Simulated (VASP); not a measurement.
# CdO (rock salt type) (Fm-3m) in VASP: single point with r2SCAN

Aim: the single point of CdO (rock salt type) with r2SCAN.

Everything below comes from runs of VASP 6.6.1. Logs are shortened: lines on timing, memory, paths and dates and some standing lists are left out, and cuts for length are marked.

## 1. The cell of the first run

Symmetry: Fm-3m, No. 225, cubic system. Conventional cell: a = 4.780 Å, b = 4.780 Å, c = 4.780 Å, α = 90.00°, β = 90.00°, γ = 90.00°. Within 3.2 Å of Cd (site symmetry m-3m) lie 6 O at 2.39 Å. Within 3.2 Å of O (site symmetry m-3m) lie 6 Cd at 2.39 Å.

## 2. Single point, r2SCAN

File POSCAR:

```
CdO
1.0
    0.0000000000      2.3900000000      2.3900000000
    2.3900000000      0.0000000000      2.3900000000
    2.3900000000      2.3900000000      0.0000000000
Cd O
1 1
Direct
    0.0000000000      0.0000000000      0.0000000000
    0.5000000000      0.5000000000      0.5000000000
```

File INCAR.step1:

```
PREC = Accurate
ENCUT = 770
ISMEAR = -1
SIGMA = 0.02
LREAL = False
LASPH = True
NELM = 120
NBANDS = 20
GGA = PE
ALGO = Normal
EDIFF = 1E-5
LWAVE = True
LCHARG = False
GGA_COMPAT = False
```

File INCAR.step2:

```
PREC = Accurate
ENCUT = 770
EDIFF = 1E-6
ISMEAR = -1
SIGMA = 0.02
LREAL = False
LASPH = True
NELM = 120
ALGO = Normal
ISIF = 2
LWAVE = False
LCHARG = False
METAGGA = R2SCAN
LMIXTAU = True
NBANDS = 20
ISTART = 1
GGA_COMPAT = False
```

File KPOINTS:

```
Automatic mesh
0
Gamma
  6 6 6
```

Potentials or basis: VASP PAW PBE potentials, release 64 (Cd_sv_GW, O).

Run with:

```bash
$ cat potpaw_PBE.64/Cd_sv_GW/POTCAR potpaw_PBE.64/O/POTCAR > POTCAR
$ cp INCAR.step1 INCAR
$ mpirun -np 1 vasp_std > vasp.out
$ cp INCAR.step2 INCAR
$ mpirun -np 1 vasp_std > vasp.out
```

OUTCAR:

```text
PREC = Accurate
   ENCUT = 770
   EDIFF = 1E-6
   ISMEAR = -1
   LREAL = False
   LASPH = True
   NELM = 120
   ISIF = 2
   METAGGA = R2SCAN
   ISTART = 1

 ion  position               nearest neighbor table
   1  0.000  0.000  0.000-
   2  0.500  0.500  0.500-

  LATTYP: Found a face centered cubic cell.
 ALAT       =     4.7800000000

  Lattice vectors:

 A1 = (   0.0000000000,   2.3900000000,   2.3900000000)
 A2 = (   2.3900000000,   0.0000000000,   2.3900000000)
 A3 = (   2.3900000000,   2.3900000000,   0.0000000000)

Analysis of symmetry for initial positions (statically):
=====================================================================
 Subroutine PRICEL returns:
 Original cell was already a primitive cell.

 Routine SETGRP: Setting up the symmetry group for a
 face centered cubic supercell.

 Subroutine GETGRP returns: Found 48 space group operations
 (whereof 48 operations were pure point group operations)
 out of a pool of 48 trial point group operations.

The static configuration has the point symmetry O_h .

Analysis of symmetry for dynamics (positions and initial velocities):
=====================================================================
 Subroutine PRICEL returns:
 Original cell was already a primitive cell.

 Routine SETGRP: Setting up the symmetry group for a
 face centered cubic supercell.

 Subroutine GETGRP returns: Found 48 space group operations
 (whereof 48 operations were pure point group operations)
 out of a pool of 48 trial point group operations.

The dynamic configuration has the point symmetry O_h .

 Subroutine INISYM returns: Found 48 space group operations
 (whereof 48 operations are pure point group operations),
 and found     1 'primitive' translations

----------------------------------------------------------------------------------------

                                     Primitive cell

  volume of cell :      27.3038

  direct lattice vectors                    reciprocal lattice vectors
     0.000000000  2.390000000  2.390000000    -0.209205021  0.209205021  0.209205021
     2.390000000  0.000000000  2.390000000     0.209205021 -0.209205021  0.209205021
     2.390000000  2.390000000  0.000000000     0.209205021  0.209205021 -0.209205021

  length of vectors
     3.379970414  3.379970414  3.379970414     0.362353725  0.362353725  0.362353725

  position of ions in fractional coordinates (direct lattice)
     0.000000000  0.000000000  0.000000000
     0.500000000  0.500000000  0.500000000

  ion indices of the primitive-cell ions
   primitive index   ion index
                 1           1
                 2           2

----------------------------------------------------------------------------------------

 KPOINTS: Automatic mesh

Automatic generation of k-mesh.
 Grid dimensions read from file:
 generate k-points for:    6    6    6

 Generating k-lattice:

  Cartesian coordinates                     Fractional coordinates (reciprocal lattice)
    -0.034867503  0.034867503  0.034867503     0.166666667  0.000000000  0.000000000
     0.034867503 -0.034867503  0.034867503     0.000000000  0.166666667  0.000000000
     0.034867503  0.034867503 -0.034867503     0.000000000  0.000000000  0.166666667

  Length of vectors
     0.060392288  0.060392288  0.060392288

  Shift w.r.t. Gamma in fractional coordinates (k-lattice)
     0.000000000  0.000000000  0.000000000

 Subroutine IBZKPT returns following result:
 ===========================================

 Found     16 irreducible k-points:

 Following reciprocal coordinates:
            Coordinates               Weight
  0.000000  0.000000  0.000000      1.000000
  0.166667  0.000000  0.000000      8.000000
  0.333333  0.000000  0.000000      8.000000
  0.500000  0.000000  0.000000      4.000000
  0.166667  0.166667  0.000000      6.000000
  0.333333  0.166667  0.000000     24.000000
[... 8 lines left out ...]
 -0.333333  0.333333  0.166667     24.000000
 -0.333333  0.500000  0.166667     12.000000
   k-points           NKPTS =     16   k-points in BZ     NKDIM =     16   number of bands    NBANDS=     20
   number of dos      NEDOS =    301   number of ions     NIONS =      2
   total plane-waves  NPLWV =  32768
   dimension x,y,z NGX =    32 NGY =   32 NGZ =   32
   dimension x,y,z NGXF=    64 NGYF=   64 NGZF=   64
   ions per type =               1   1
   NGX,Y,Z   is equivalent  to a cutoff of  15.74, 15.74, 15.74 a.u.
   NGXF,Y,Z  is equivalent  to a cutoff of  31.48, 31.48, 31.48 a.u.
 SYSTEM =  unknown system
   PREC   = accura    normal or accurate (medium, high low for compatibility)
   ISTART =      1    job   : 0-new  1-cont  2-samecut
   ICHARG =      0    charge: 1-file 2-atom 10-const
   ISPIN  =      1    spin polarized calculation?
   LNONCOLLINEAR =      F non collinear calculations
   LSORBIT =      F    spin-orbit coupling
   LASPH  =      T    aspherical Exc in radial PAW
   ENCUT  =  770.0 eV  56.59 Ry    7.52 a.u.   7.65  7.65  7.65*2*pi/ulx,y,z
   NELM   =    120;   NELMIN=  2; NELMDL=  0     # of ELM steps
   EDIFF  = 0.1E-05   stopping-criterion for ELM
   LREAL  =      F    real-space projection
   EDIFFG = 0.1E-04   stopping-criterion for IOM
   NSW    =      0    number of steps for IOM
   IBRION =     -1    ionic relax: 0-MD 1-quasi-New 2-CG
   NFREE  =      0    steps in history (QN), initial steepest desc. (CG)
   ISIF   =      2    stress and relaxation
   ISYM   =      2    0-nonsym 1-usesym 2-fastsym
   POTIM  = 0.5000    time-step for ionic-motion
   TEBEG  =    0.0;   TEEND  =   0.0 temperature during run
   PSTRESS=    0.0 pullay stress
   NELECT =      26.0000    total number of electrons
   NUPDOWN=      -1.0000    fix difference up-down
   EMIN   =  10.00;   EMAX   =-10.00  energy-range for DOS
   EFERMI =   0.00;   METHOD = LEGACY
   ISMEAR =    -1;   SIGMA  =   0.02  broadening in eV -4-tet -1-fermi 0-gaus
   EFERMI_NEDOS =   21; number of points for ismear=-14 and -15
   IALGO  =     38    algorithm
   IMIX   =      4    mixing-type and parameters
     AMIX     =   0.40;   BMIX     =  1.00
     AMIX_MAG =   1.60;   BMIX_MAG =  1.00
  volume/ion in A,a.u.               =      13.65        92.13
  Fermi-wavevector in a.u.,A,eV,Ry     =   1.610614  3.043619 35.294552  2.594076
  Thomas-Fermi vector in A             =   2.706136
   LORBIT       =      0    0 simple, 1 ext, 2 COOP (PROOUT), +10 PAW based schemes
   METAGGA = R2SCAN    functional components
   LHFCALC =     F    Hartree Fock is set to
   AEXX    =    0.0000 exact exchange contribution
   IVDW    =     0    specifies the selected vdW correction
   LEPSILON=     F    determine dielectric tensor
   LRPA    =     F    only Hartree local field effects (RPA)
 non-spin polarized calculation
  energy-cutoff  :      770.00
  volume of cell :       27.30
 maximum number of plane-waves:      1363
 NGX is ok and might be reduce to    32

 number of electron      25.9999996 magnetization

 Free energy of the ion-electron system (eV)
  ---------------------------------------------------
  ext. energy  EPLUGINS =         0.00000000
  ---------------------------------------------------
  free energy    TOTEN  =       -28.64623537 eV

  energy without entropy =      -28.64560248  energy(sigma->0) =      -28.64591892

 E-fermi :   4.0775     XC(G=0): -12.2457

 val. band max:        4.0389660061   @ k =   0.0000   0.0000   0.0000
 cond. band min:       5.8981799872   @ k =   0.1667   0.0000   0.0000
 fundamental gap:      1.8592139810
 Fermi energy:         4.0775157595

 k-point     1 :       0.0000    0.0000    0.0000
  band No.  band energies     occupation
      1     -99.1280      2.00000
      2     -59.3064      2.00000
      3     -59.3064      2.00000
      4     -59.3064      2.00000
      5     -13.8839      2.00000
      6      -2.7976      2.00000
[... 12 lines left out ...]
     19      22.6198      0.00000
     20      22.6198      0.00000

 k-point     2 :       0.1667    0.0000    0.0000
  band No.  band energies     occupation
      1     -99.1277      2.00000
      2     -59.3095      2.00000
      3     -59.3068      2.00000
      4     -59.3068      2.00000
      5     -13.7315      2.00000
      6      -2.8935      2.00000
[... 12 lines left out ...]
     19      23.2691      0.00000
     20      23.2691      0.00000

 k-point     3 :       0.3333    0.0000    0.0000
  band No.  band energies     occupation
      1     -99.1274      2.00000
      2     -59.3158      2.00000
      3     -59.3078      2.00000
      4     -59.3078      2.00000
      5     -13.4075      2.00000
      6      -3.2467      2.00000
[... 12 lines left out ...]
     19      24.7999      0.00000
     20      24.7999      0.00000

 k-point     4 :       0.5000    0.0000    0.0000
  band No.  band energies     occupation
      1     -99.1272      2.00000
      2     -59.3190      2.00000
      3     -59.3083      2.00000
      4     -59.3083      2.00000
      5     -13.2342      2.00000
      6      -3.5063      2.00000
[... 12 lines left out ...]
     19      25.1082      0.00000
     20      26.4990      0.00000

 k-point     5 :       0.1667    0.1667    0.0000
  band No.  band energies     occupation
      1     -99.1276      2.00000
      2     -59.3093      2.00000
      3     -59.3075      2.00000
      4     -59.3075      2.00000
      5     -13.6976      2.00000
      6      -2.9067      2.00000
[... 12 lines left out ...]
     19      24.6971      0.00000
     20      26.5321      0.00000

 k-point     6 :       0.3333    0.1667    0.0000
  band No.  band energies     occupation
      1     -99.1273      2.00000
      2     -59.3140      2.00000
      3     -59.3087      2.00000
      4     -59.3087      2.00000
      5     -13.4681      2.00000
      6      -3.1253      2.00000
[... 12 lines left out ...]
     19      25.3454      0.00000
     20      27.0917      0.00000

 k-point     7 :       0.5000    0.1667    0.0000
  band No.  band energies     occupation
      1     -99.1271      2.00000
      2     -59.3177      2.00000
      3     -59.3101      2.00000
      4     -59.3090      2.00000
      5     -13.2636      2.00000
      6      -3.2759      2.00000
[... 12 lines left out ...]
     19      25.3329      0.00000
     20      26.3185      0.00000

 k-point     8 :      -0.3333    0.1667    0.0000
  band No.  band energies     occupation
      1     -99.1272      2.00000
      2     -59.3167      2.00000
      3     -59.3105      2.00000
      4     -59.3083      2.00000
      5     -13.2999      2.00000
      6      -3.3016      2.00000
[... 12 lines left out ...]
     19      24.1240      0.00000
     20      24.2164      0.00000

 k-point     9 :      -0.1667    0.1667    0.0000
  band No.  band energies     occupation
      1     -99.1275      2.00000
      2     -59.3125      2.00000
      3     -59.3089      2.00000
      4     -59.3072      2.00000
      5     -13.5382      2.00000
      6      -3.0341      2.00000
[... 12 lines left out ...]
     19      22.9028      0.00000
     20      25.0968      0.00000

 k-point    10 :       0.3333    0.3333    0.0000
  band No.  band energies     occupation
      1     -99.1272      2.00000
      2     -59.3152      2.00000
      3     -59.3101      2.00000
      4     -59.3101      2.00000
      5     -13.4232      2.00000
      6      -3.0845      2.00000
[... 12 lines left out ...]
     19      27.9170      0.00000
     20      28.5699      0.00000

 k-point    11 :       0.5000    0.3333    0.0000
  band No.  band energies     occupation
      1     -99.1270      2.00000
      2     -59.3169      2.00000
      3     -59.3120      2.00000
      4     -59.3106      2.00000
      5     -13.3198      2.00000
      6      -3.1207      2.00000
[... 12 lines left out ...]
     19      27.3153      0.00000
     20      27.8083      0.00000

 k-point    12 :      -0.3333    0.3333    0.0000
  band No.  band energies     occupation
      1     -99.1270      2.00000
      2     -59.3150      2.00000
      3     -59.3148      2.00000
      4     -59.3097      2.00000
      5     -13.2572      2.00000
      6      -3.1742      2.00000
[... 12 lines left out ...]
     19      24.8483      0.00000
     20      27.6020      0.00000

 k-point    13 :       0.5000    0.5000    0.0000
  band No.  band energies     occupation
      1     -99.1269      2.00000
      2     -59.3181      2.00000
      3     -59.3113      2.00000
      4     -59.3113      2.00000
      5     -13.3466      2.00000
      6      -3.1780      2.00000
[... 12 lines left out ...]
     19      27.2562      0.00000
     20      29.1535      0.00000

 k-point    14 :       0.5000    0.3333    0.1667
  band No.  band energies     occupation
      1     -99.1271      2.00000
      2     -59.3157      2.00000
      3     -59.3117      2.00000
      4     -59.3094      2.00000
      5     -13.3276      2.00000
      6      -3.0242      2.00000
[... 12 lines left out ...]
     19      25.2965      0.00000
     20      27.8560      0.00000

 k-point    15 :      -0.3333    0.3333    0.1667
  band No.  band energies     occupation
      1     -99.1270      2.00000
      2     -59.3162      2.00000
      3     -59.3131      2.00000
      4     -59.3102      2.00000
      5     -13.2572      2.00000
      6      -3.1095      2.00000
[... 12 lines left out ...]
     19      23.4604      0.00000
     20      28.5973      0.00000

 k-point    16 :      -0.3333    0.5000    0.1667
  band No.  band energies     occupation
      1     -99.1269      2.00000
      2     -59.3164      2.00000
      3     -59.3130      2.00000
      4     -59.3114      2.00000
      5     -13.2856      2.00000
      6      -3.0484      2.00000
[... 12 lines left out ...]
     19      25.3602      0.00000
     20      28.5969      0.00000

------------------------ aborting loop because EDIFF is reached ----------------------------------------

  FORCE on cell =-STRESS in cart. coord.  units (eV):
  Direction    XX          YY          ZZ          XY          YZ          ZX
  --------------------------------------------------------------------------------------
  -------------------------------------------------------------------------------------
  Total       -1.1102311     -1.1102311     -1.1102311     -0.0000000      0.0000000      0.0000000
  in kB      -65.1478748    -65.1478748    -65.1478748     -0.0000000      0.0000000      0.0000000
  external PRESSURE =     -65.1478748 kB  Pullay stress =       0.0000000 kB

 VOLUME and BASIS-vectors are now :
 -----------------------------------------------------------------------------
  energy-cutoff  :      770.00
  volume of cell :       27.30
      direct lattice vectors                 reciprocal lattice vectors
     0.000000000  2.390000000  2.390000000    -0.209205021  0.209205021  0.209205021
     2.390000000  0.000000000  2.390000000     0.209205021 -0.209205021  0.209205021
     2.390000000  2.390000000  0.000000000     0.209205021  0.209205021 -0.209205021

 POSITION                                       TOTAL-FORCE (eV/Angst)
 -----------------------------------------------------------------------------------
      0.00000      0.00000      0.00000         0.000000     -0.000000     -0.000000
      2.39000      2.39000      2.39000        -0.000000      0.000000      0.000000
 -----------------------------------------------------------------------------------
    total drift:                                0.000000     -0.000000     -0.000000

  FREE ENERGIE OF THE ION-ELECTRON SYSTEM (eV)
  ---------------------------------------------------
  free  energy   TOTEN  =       -28.6462353656 eV

  energy  without entropy=      -28.6456024758  energy(sigma->0) =      -28.64591892
```

Run time: 66 s. Hardware: 1 thread of AMD EPYC 7R13 (Zen 3), shared host; peak memory 0.17 GiB.

Results:

```yaml
Free_energy: -28.6462 eV
Pressure: -6.5 GPa
Band_gap_on_the_k_mesh: zero (filled and empty bands touch)
```

Levels at points of the mesh, in eV from the Fermi level:
```tsv
k point	band 9	band 10	band 11	band 12	band 13	band 14	band 15	band 16	band 17	band 18
(0.00, 0.00, 0.00)	-6.59	-6.59	-1.22	-1.22	-1.22	-0.04	15.10	17.39	17.39	17.39
(0.50, 0.00, 0.00)	-6.40	-6.40	-3.73	-0.04	-0.04	4.99	7.63	12.44	12.44	17.99
(0.50, 0.50, 0.00)	-6.29	-6.02	-3.99	-2.13	-2.13	4.33	9.02	11.57	13.82	13.82
```

Caveat: the k points lie up to 0.38 Å⁻¹ apart; semilocal functionals underestimate gaps, and a narrow one can read as zero; the PAW data sets were made with another functional, which shifts forces and pressure a little.

The gap in the log of VASP goes by the Fermi energy; the results here count the filled bands.